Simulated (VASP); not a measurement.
# Ga2SnO2 (P-3m1) in VASP: further runs, part 2 of 2

VASP 6.6.1. Earlier steps stand in the parts before.

## Step 4: Single point, PBE

Input file INCAR:

```
SYSTEM = Ga2SnO2
  PREC = Accurate
  ENCUT = 520
  EDIFF = 1E-6
  ISMEAR = 0
  SIGMA = 0.2
  LREAL = .False.
  LASPH = .True.
  NELM = 100
  ALGO = Normal
  ISIF = 2
  LWAVE = .False.
  LCHARG = .False.
  GGA = PE
  NBANDS = 63
```

Input file KPOINTS:

```
regular mesh
0
Gamma
  6 4 4
  0 0 0
```

Input file POSCAR:

```
Ga2SnO2
1.0
    1.5902009744     -2.7543088819      0.0000000000
   -4.7706029231     -2.7543088819      0.0000000000
    0.0000000000      0.0000000000     -9.4015657902
Ga Sn O
4 2 4
Direct
    0.5000000000      0.8333333333      0.7253734639
    0.0000000000      0.3333333333      0.7253734639
    0.0000000000      0.6666666667      0.2746265361
    0.5000000000      0.1666666667      0.2746265361
    0.0000000000      1.0000000000      1.0000000000
    0.5000000000      0.5000000000      1.0000000000
    0.0000000000      0.6666666667      0.6534712428
    0.5000000000      0.1666666667      0.6534712428
    0.5000000000      0.8333333333      0.3465287572
    0.0000000000      0.3333333333      0.3465287572
```

Potentials or basis: VASP PAW PBE potentials, release 64 (Ga_d, Sn_d, O).

Started as:

```bash
cat potpaw_PBE.64/Ga_d/POTCAR potpaw_PBE.64/Sn_d/POTCAR potpaw_PBE.64/O/POTCAR > POTCAR
mpirun -np 1 vasp_std > vasp.out
```

OUTCAR:

```text
SYSTEM = Ga2SnO2
   PREC = Accurate
   ENCUT = 520
   EDIFF = 1E-6
   ISMEAR = 0
   LREAL = .False.
   LASPH = .True.
   NELM = 100
   ISIF = 2
   GGA = PE

 ion  position               nearest neighbor table
   1  0.500  0.833  0.725-   7 1.96   7 1.96   8 1.96   6 3.17   5 3.17   5 3.17
   2  0.000  0.333  0.725-   8 1.96   8 1.96   7 1.96   5 3.17   6 3.17   6 3.17
   3  0.000  0.667  0.275-   9 1.96   9 1.96  10 1.96   5 3.17   6 3.17   6 3.17
   4  0.500  0.167  0.275-  10 1.96  10 1.96   9 1.96   6 3.17   5 3.17   5 3.17
   5  0.000  0.000  0.000-   2 3.17   3 3.17   1 3.17   4 3.17   1 3.17   4 3.17   6 3.18   6 3.18
                             6 3.18   6 3.18
   6  0.500  0.500  0.000-   1 3.17   4 3.17   2 3.17   3 3.17   2 3.17   3 3.17   5 3.18   5 3.18
                             5 3.18   5 3.18
   7  0.000  0.667  0.653-   1 1.96   1 1.96   2 1.96
   8  0.500  0.167  0.653-   2 1.96   2 1.96   1 1.96
   9  0.500  0.833  0.347-   3 1.96   3 1.96   4 1.96
  10  0.000  0.333  0.347-   4 1.96   4 1.96   3 1.96

  LATTYP: Found a simple orthorhombic cell.
 ALAT       =     3.1804019488
 B/A-ratio  =     1.7320508075
 C/A-ratio  =     2.9560935824

  Lattice vectors:
[... 220 lines left out ...]
      5     -15.6184      2.00000
      6     -15.5175      2.00000
[... 1573 lines left out ...]
     62      11.5928      0.00000
     63      12.1019      0.00000

 [... further k-points ...]

------------------------ aborting loop because EDIFF is reached ----------------------------------------

  FORCE on cell =-STRESS in cart. coord.  units (eV):
  Direction    XX          YY          ZZ          XY          YZ          ZX
  --------------------------------------------------------------------------------------
  -------------------------------------------------------------------------------------
  Total        0.6054274      0.3925498      0.0147903      0.1843574      0.1084495      0.1878399
  in kB        5.8890852      3.8183923      0.1438671      1.7932727      1.0549045      1.8271474
  external PRESSURE =       3.2837815 kB  Pullay stress =       0.0000000 kB

 VOLUME and BASIS-vectors are now :
 -----------------------------------------------------------------------------
  energy-cutoff  :      520.00
  volume of cell :      164.71
      direct lattice vectors                 reciprocal lattice vectors
     1.590200974 -2.754308882  0.000000000     0.157212833 -0.272300614  0.000000000
    -4.770602923 -2.754308882  0.000000000    -0.157212833 -0.090766871  0.000000000
     0.000000000  0.000000000 -9.401565790     0.000000000  0.000000000 -0.106365261

 POSITION                                       TOTAL-FORCE (eV/Angst)
 -----------------------------------------------------------------------------------
     -3.18040     -3.67241     -6.81965         0.007758      0.004479     -0.019223
     -1.59020     -0.91810     -6.81965         0.007758      0.004479     -0.019223
     -3.18040     -1.83621     -2.58192        -0.007758     -0.004479      0.019223
     -0.00000     -1.83621     -2.58192        -0.007758     -0.004479      0.019223
      0.00000      0.00000      0.00000         0.000000     -0.000000     -0.000000
     -1.59020     -2.75431      0.00000         0.000000     -0.000000     -0.000000
     -3.18040     -1.83621     -6.14365         0.007632      0.004406      0.021376
     -0.00000     -1.83621     -6.14365         0.007632      0.004406      0.021376
     -3.18040     -3.67241     -3.25791        -0.007632     -0.004406     -0.021376
     -1.59020     -0.91810     -3.25791        -0.007632     -0.004406     -0.021376
 -----------------------------------------------------------------------------------
    total drift:                               -0.000000     -0.000000     -0.000000

  FREE ENERGIE OF THE ION-ELECTRON SYSTEM (eV)
  ---------------------------------------------------
  free  energy   TOTEN  =       -48.6786657293 eV

  energy  without entropy=      -48.6316901563  energy(sigma->0) =      -48.65517794
```

OSZICAR:

```text
N       E                     dE             d eps       ncg     rms          rms(c)
DAV:   1     0.138249497745E+04    0.13825E+04   -0.47154E+04  5505   0.283E+03
DAV:   2     0.268225154911E+03   -0.11143E+04   -0.10686E+04  5064   0.808E+02
DAV:   3    -0.216243073818E+02   -0.28985E+03   -0.27974E+03  5741   0.271E+02
DAV:   4    -0.542313486701E+02   -0.32607E+02   -0.31969E+02  6435   0.906E+01
DAV:   5    -0.554759092925E+02   -0.12446E+01   -0.12376E+01  6554   0.186E+01    0.156E+01
DAV:   6    -0.490093195043E+02    0.64666E+01   -0.34524E+01  9043   0.398E+01    0.701E+00
DAV:   7    -0.487175462367E+02    0.29177E+00   -0.48514E+00  5693   0.105E+01    0.364E+00
DAV:   8    -0.487074929458E+02    0.10053E-01   -0.12308E+00  7080   0.429E+00    0.127E+00
DAV:   9    -0.486773230474E+02    0.30170E-01   -0.17436E-01  7688   0.298E+00    0.327E-01
DAV:  10    -0.486788220000E+02   -0.14990E-02   -0.32885E-02  6325   0.127E+00    0.217E-01
DAV:  11    -0.486785111691E+02    0.31083E-03   -0.63020E-03  5954   0.508E-01    0.421E-02
DAV:  12    -0.486786989012E+02   -0.18773E-03   -0.17853E-03  6845   0.166E-01    0.559E-02
DAV:  13    -0.486786637789E+02    0.35122E-04   -0.22277E-04  7154   0.971E-02    0.106E-02
DAV:  14    -0.486786657926E+02   -0.20137E-05   -0.34822E-05  5392   0.265E-02    0.300E-03
DAV:  15    -0.486786657293E+02    0.63343E-07   -0.29223E-06  4650   0.111E-02
   1 F= -.48678666E+02 E0= -.48655178E+02  d E =-.469756E-01
```

stdout:

```text
POSCAR found type information on POSCAR GaSnO
 POSCAR found :  3 types and      10 ions
 scaLAPACK will be used
 LDA part: xc-table for (Slater+PW92), standard interpolation
 POSCAR, INCAR and KPOINTS ok, starting setup
 FFT: planning ... GRIDC
 FFT: planning ... GRID_SOFT
 FFT: planning ... GRID
 WAVECAR not read
 entering main loop
```

Wall time 4.5 min (1 thread of AMD EPYC 9R45 (Zen 5), shared host); peak memory 0.42 GiB.

Results:

```yaml
Free_energy: -48.6787 eV
Pressure: 0.3 GPa
Largest_force: 0.023 eV/Å
Band_gap_on_the_k_mesh: zero (bands 52 and 53 overlap by 0.96 eV)
```

Forces on the atoms (eV/Å):
```
Ga   0.008  0.004 -0.019
Ga   0.008  0.004 -0.019
Ga  -0.008 -0.004  0.019
Ga  -0.008 -0.004  0.019
Sn   0.000  0.000  0.000
Sn   0.000  0.000  0.000
O    0.008  0.004  0.021
O    0.008  0.004  0.021
O   -0.008 -0.004 -0.021
O   -0.008 -0.004 -0.021
```

Stress tensor (GPa, compression positive):
```
0.59 0.18 0.18
0.18 0.38 0.11
0.18 0.11 0.01
```

Levels at points of the mesh, in eV from the Fermi level:
```csv
k point,band 49,band 50,band 51,band 52,band 53,band 54,band 55,band 56
"(0.00, 0.00, 0.00)",-3.64,-2.39,-1.72,-0.89,-0.24,1.02,1.90,3.45
"(0.50, 0.00, 0.00)",-1.72,-1.72,-1.60,-1.60,-0.06,-0.06,1.38,1.38
"(0.00, 0.50, 0.00)",-2.13,-2.13,0.12,0.12,1.32,1.32,2.81,2.81
"(0.50, 0.50, 0.00)",-3.64,-3.64,-0.89,-0.89,-0.25,-0.25,1.90,1.90
"(0.00, 0.00, 0.50)",-3.66,-3.26,-0.78,-0.75,-0.10,0.57,1.91,3.11
"(0.50, 0.00, 0.50)",-1.74,-1.74,-1.50,-1.50,-0.10,-0.10,1.33,1.33
"(0.00, 0.50, 0.50)",-2.39,-2.39,0.36,0.36,1.27,1.27,2.52,2.52
"(0.50, 0.50, 0.50)",-3.66,-3.66,-0.78,-0.78,-0.10,-0.10,1.91,1.91
```

Caveat: spin-orbit coupling is left out, which moves the levels of the heavy elements.

## Step 5: Single point, PBE

Edit INCAR of step 4 so:

```diff
@@ -9,3 +9,3 @@
   NELM = 100
-  ALGO = Normal
+  ALGO = Fast
   ISIF = 2
```

KPOINTS is that of step 4.

POSCAR is that of step 4.

Potentials or basis: VASP PAW PBE potentials, release 64 (Ga_d, Sn_d, O).

Started as:

```bash
cat potpaw_PBE.64/Ga_d/POTCAR potpaw_PBE.64/Sn_d/POTCAR potpaw_PBE.64/O/POTCAR > POTCAR
mpirun -np 1 vasp_std > vasp.out
```

OUTCAR:

```text
SYSTEM = Ga2SnO2
   PREC = Accurate
   ENCUT = 520
   EDIFF = 1E-6
   ISMEAR = 0
   LREAL = .False.
   LASPH = .True.
   NELM = 100
   ISIF = 2
   GGA = PE

 ion  position               nearest neighbor table
   1  0.500  0.833  0.725-   7 1.96   7 1.96   8 1.96   6 3.17   5 3.17   5 3.17
   2  0.000  0.333  0.725-   8 1.96   8 1.96   7 1.96   5 3.17   6 3.17   6 3.17
   3  0.000  0.667  0.275-   9 1.96   9 1.96  10 1.96   5 3.17   6 3.17   6 3.17
   4  0.500  0.167  0.275-  10 1.96  10 1.96   9 1.96   6 3.17   5 3.17   5 3.17
   5  0.000  0.000  0.000-   2 3.17   3 3.17   1 3.17   4 3.17   1 3.17   4 3.17   6 3.18   6 3.18
                             6 3.18   6 3.18
   6  0.500  0.500  0.000-   1 3.17   4 3.17   2 3.17   3 3.17   2 3.17   3 3.17   5 3.18   5 3.18
                             5 3.18   5 3.18
   7  0.000  0.667  0.653-   1 1.96   1 1.96   2 1.96
   8  0.500  0.167  0.653-   2 1.96   2 1.96   1 1.96
   9  0.500  0.833  0.347-   3 1.96   3 1.96   4 1.96
  10  0.000  0.333  0.347-   4 1.96   4 1.96   3 1.96

  LATTYP: Found a simple orthorhombic cell.
 ALAT       =     3.1804019488
 B/A-ratio  =     1.7320508075
 C/A-ratio  =     2.9560935824

  Lattice vectors:

 A1 = (   1.5902009744,  -2.7543088819,   0.0000000000)
 A2 = (  -4.7706029231,  -2.7543088819,   0.0000000000)
 A3 = (   0.0000000000,   0.0000000000,  -9.4015657902)

Analysis of symmetry for initial positions (statically):
=====================================================================
 Subroutine PRICEL returns following result:

  LATTYP: Found a hexagonal cell.
 ALAT       =     3.1804019488
 C/A-ratio  =     2.9560935824

  Lattice vectors:

 A1 = (  -1.5902009744,   2.7543088819,   0.0000000000)
 A2 = (   3.1804019487,   0.0000000000,   0.0000000000)
 A3 = (   0.0000000000,   0.0000000000,  -9.4015657902)

   2 primitive cells build up your supercell.

 Routine SETGRP: Setting up the symmetry group for a
 simple orthorhombic supercell.

 Subroutine GETGRP returns: Found  4 space group operations
 (whereof  4 operations were pure point group operations)
 out of a pool of  8 trial point group operations.

The static configuration has the point symmetry C_2h.

Analysis of symmetry for dynamics (positions and initial velocities):
=====================================================================
 Subroutine PRICEL returns following result:

  LATTYP: Found a hexagonal cell.
 ALAT       =     3.1804019488
 C/A-ratio  =     2.9560935824

  Lattice vectors:

 A1 = (  -1.5902009744,   2.7543088819,   0.0000000000)
 A2 = (   3.1804019487,   0.0000000000,   0.0000000000)
 A3 = (   0.0000000000,   0.0000000000,  -9.4015657902)

   2 primitive cells build up your supercell.

 Routine SETGRP: Setting up the symmetry group for a
 simple orthorhombic supercell.

 Subroutine GETGRP returns: Found  4 space group operations
 (whereof  4 operations were pure point group operations)
 out of a pool of  8 trial point group operations.

The dynamic configuration has the point symmetry C_2h.
[... 63 lines left out ...]
  0.166667  0.000000  0.000000      2.000000
  0.333333 -0.000000  0.000000      2.000000
  0.500000  0.000000  0.000000      1.000000
  0.000000  0.250000  0.000000      2.000000
  0.166667  0.250000  0.000000      4.000000
[... 16 lines left out ...]
  0.500000  0.250000  0.250000      2.000000
  0.500000  0.250000 -0.250000      2.000000
 [... further k-points ...]
   k-points           NKPTS =     40   k-points in BZ     NKDIM =     40   number of bands    NBANDS=     63
   number of dos      NEDOS =    301   number of ions     NIONS =     10
   total plane-waves  NPLWV =  70560
   dimension x,y,z NGX =    24 NGY =   42 NGZ =   70
   dimension x,y,z NGXF=    48 NGYF=   84 NGZF=  140
   ions per type =               4   2   4
   NGX,Y,Z   is equivalent  to a cutoff of  12.55, 12.68, 12.38 a.u.
   NGXF,Y,Z  is equivalent  to a cutoff of  25.09, 25.35, 24.76 a.u.
 SYSTEM =  Ga2SnO2
   PREC   = accura    normal or accurate (medium, high low for compatibility)
   ISTART =      0    job   : 0-new  1-cont  2-samecut
   ICHARG =      2    charge: 1-file 2-atom 10-const
   ISPIN  =      1    spin polarized calculation?
   LNONCOLLINEAR =      F non collinear calculations
   LSORBIT =      F    spin-orbit coupling
   LASPH  =      T    aspherical Exc in radial PAW
   ENCUT  =  520.0 eV  38.22 Ry    6.18 a.u.   5.91 10.24 17.48*2*pi/ulx,y,z
   NELM   =    100;   NELMIN=  2; NELMDL= -5     # of ELM steps
   EDIFF  = 0.1E-05   stopping-criterion for ELM
   LREAL  =      F    real-space projection
   EDIFFG = 0.1E-04   stopping-criterion for IOM
   NSW    =      0    number of steps for IOM
   IBRION =     -1    ionic relax: 0-MD 1-quasi-New 2-CG
   NFREE  =      0    steps in history (QN), initial steepest desc. (CG)
   ISIF   =      2    stress and relaxation
   ISYM   =      2    0-nonsym 1-usesym 2-fastsym
   POTIM  = 0.5000    time-step for ionic-motion
   TEBEG  =    0.0;   TEEND  =   0.0 temperature during run
   PSTRESS=    0.0 pullay stress
   NELECT =     104.0000    total number of electrons
   NUPDOWN=      -1.0000    fix difference up-down
   EMIN   =  10.00;   EMAX   =-10.00  energy-range for DOS
   EFERMI =   0.00;   METHOD = LEGACY
   ISMEAR =     0;   SIGMA  =   0.20  broadening in eV -4-tet -1-fermi 0-gaus
   EFERMI_NEDOS =   21; number of points for ismear=-14 and -15
   IALGO  =     68    algorithm
   IMIX   =      4    mixing-type and parameters
     AMIX     =   0.40;   BMIX     =  1.00
     AMIX_MAG =   1.60;   BMIX_MAG =  1.00
  volume/ion in A,a.u.               =      16.47       111.15
  Fermi-wavevector in a.u.,A,eV,Ry     =   1.404465  2.654054 26.837800  1.972523
  Thomas-Fermi vector in A             =   2.527024
   LORBIT       =      0    0 simple, 1 ext, 2 COOP (PROOUT), +10 PAW based schemes
   GGA     = PE    functional components
   LHFCALC =     F    Hartree Fock is set to
   AEXX    =    0.0000 exact exchange contribution
   IVDW    =     0    specifies the selected vdW correction
   LEPSILON=     F    determine dielectric tensor
   LRPA    =     F    only Hartree local field effects (RPA)
 non-spin polarized calculation
 RMM-DIIS sequential band-by-band and
 Gauss-broadening in eV      SIGMA  =   0.20
  energy-cutoff  :      520.00
  volume of cell :      164.71
 maximum number of plane-waves:      4476
   NGX = 11   NGY = 21   NGZ = 35

 number of electron     103.9999979 magnetization

 Free energy of the ion-electron system (eV)
  ---------------------------------------------------
  ext. energy  EPLUGINS =         0.00000000
  ---------------------------------------------------
  free energy    TOTEN  =       -48.67866496 eV

  energy without entropy =      -48.63169325  energy(sigma->0) =      -48.65517910

 E-fermi :   5.9177     XC(G=0): -10.4291

 val. band max:        5.8600100787   @ k =   0.5000   0.0000   0.0000
 cond. band min:       5.9977918265   @ k =   0.1667   0.2500   0.5000
 fundamental gap:      0.1377817478
 Fermi energy:         5.9177267134

 k-point     1 :       0.0000    0.0000    0.0000
  band No.  band energies     occupation
      1     -15.7720      2.00000
      2     -15.6852      2.00000
      3     -15.6850      2.00000
      4     -15.6570      2.00000
      5     -15.6184      2.00000
      6     -15.5175      2.00000
[... 1573 lines left out ...]
     62      11.6118      0.00000
     63      12.1359      0.00000

 [... further k-points ...]

------------------------ aborting loop because EDIFF is reached ----------------------------------------

  FORCE on cell =-STRESS in cart. coord.  units (eV):
  Direction    XX          YY          ZZ          XY          YZ          ZX
  --------------------------------------------------------------------------------------
  -------------------------------------------------------------------------------------
  Total        0.5961290      0.3831636     -0.0026751      0.1844334      0.1084369      0.1878182
  in kB        5.7986376      3.7270914     -0.0260211      1.7940116      1.0547825      1.8269363
  external PRESSURE =       3.1665693 kB  Pullay stress =       0.0000000 kB

 VOLUME and BASIS-vectors are now :
 -----------------------------------------------------------------------------
  energy-cutoff  :      520.00
  volume of cell :      164.71
      direct lattice vectors                 reciprocal lattice vectors
     1.590200974 -2.754308882  0.000000000     0.157212833 -0.272300614  0.000000000
    -4.770602923 -2.754308882  0.000000000    -0.157212833 -0.090766871  0.000000000
     0.000000000  0.000000000 -9.401565790     0.000000000  0.000000000 -0.106365261

 POSITION                                       TOTAL-FORCE (eV/Angst)
 -----------------------------------------------------------------------------------
     -3.18040     -3.67241     -6.81965         0.007767      0.004484     -0.019196
     -1.59020     -0.91810     -6.81965         0.007767      0.004484     -0.019196
     -3.18040     -1.83621     -2.58192        -0.007767     -0.004484      0.019196
     -0.00000     -1.83621     -2.58192        -0.007767     -0.004484      0.019196
      0.00000      0.00000      0.00000        -0.000000      0.000000      0.000000
     -1.59020     -2.75431      0.00000         0.000000      0.000000      0.000000
     -3.18040     -1.83621     -6.14365         0.007613      0.004395      0.022432
     -0.00000     -1.83621     -6.14365         0.007613      0.004395      0.022432
     -3.18040     -3.67241     -3.25791        -0.007613     -0.004395     -0.022432
     -1.59020     -0.91810     -3.25791        -0.007613     -0.004395     -0.022432
 -----------------------------------------------------------------------------------
    total drift:                               -0.000000     -0.000000     -0.000000

  FREE ENERGIE OF THE ION-ELECTRON SYSTEM (eV)
  ---------------------------------------------------
  free  energy   TOTEN  =       -48.6786649624 eV

  energy  without entropy=      -48.6316932460  energy(sigma->0) =      -48.65517910
```

Wall time 17 min (1 thread of AMD EPYC 9755, shared host); peak memory 0.43 GiB.

What came out:

| Item | Value |
| --- | --- |
| Free energy | -48.6787 eV |
| Pressure | 0.3 GPa |
| Largest force | 0.024 eV/Å |
| Band gap on the k mesh | zero (bands 52 and 53 overlap by 0.96 eV) |

Forces on the atoms (eV/Å):
```
Ga   0.008  0.004 -0.019
Ga   0.008  0.004 -0.019
Ga  -0.008 -0.004  0.019
Ga  -0.008 -0.004  0.019
Sn   0.000  0.000  0.000
Sn   0.000  0.000  0.000
O    0.008  0.004  0.022
O    0.008  0.004  0.022
O   -0.008 -0.004 -0.022
O   -0.008 -0.004 -0.022
```

Stress tensor (GPa, compression positive):
```
0.58 0.18 0.18
0.18 0.37 0.11
0.18 0.11 0.00
```

Caveat: spin-orbit coupling is left out, which moves the levels of the heavy elements.

## Step 6: Overview

| task | cell | k mesh | cutoff (eV) | smearing | gap on the mesh (eV) | pressure (GPa) | largest force (eV/Å) |
| --- | --- | --- | --- | --- | --- | --- | --- |
| single point | a = 3.202, b = 3.202, c = 8.540 Å, angles 90.0, 90.0, 120.0°, 5 atoms, atomic positions A | 6 × 6 × 2 | 600 | gaussian 0.1 eV | none | 1.8 | 0.40 |
| relaxation of cell and atoms | relaxed from a = 3.103, b = 3.103, c = 9.668 Å, angles 90.0, 90.0, 120.0°, 5 atoms, atomic positions B | 12 × 12 × 4 | 600 | gaussian 0.1 eV | none | 0.0 | 0.01 |
| single point | a = 3.180, b = 5.509, c = 9.402 Å, 10 atoms, atomic positions C | 6 × 4 × 4 | 520 | gaussian 0.2 eV | none | 0.3 | 0.02 |

Alike in all rows: level PBE; potentials or basis VASP PAW PBE potentials, release 64 (Ga_d, Sn_d, O); no spin polarisation.

Caveats: some runs use coarse meshes; spin-orbit coupling is left out, which moves the levels of the heavy elements.

Absolute energies hang on the potentials; compare differences alone.

The gap in the log of VASP goes by the Fermi energy; the results here count the filled bands.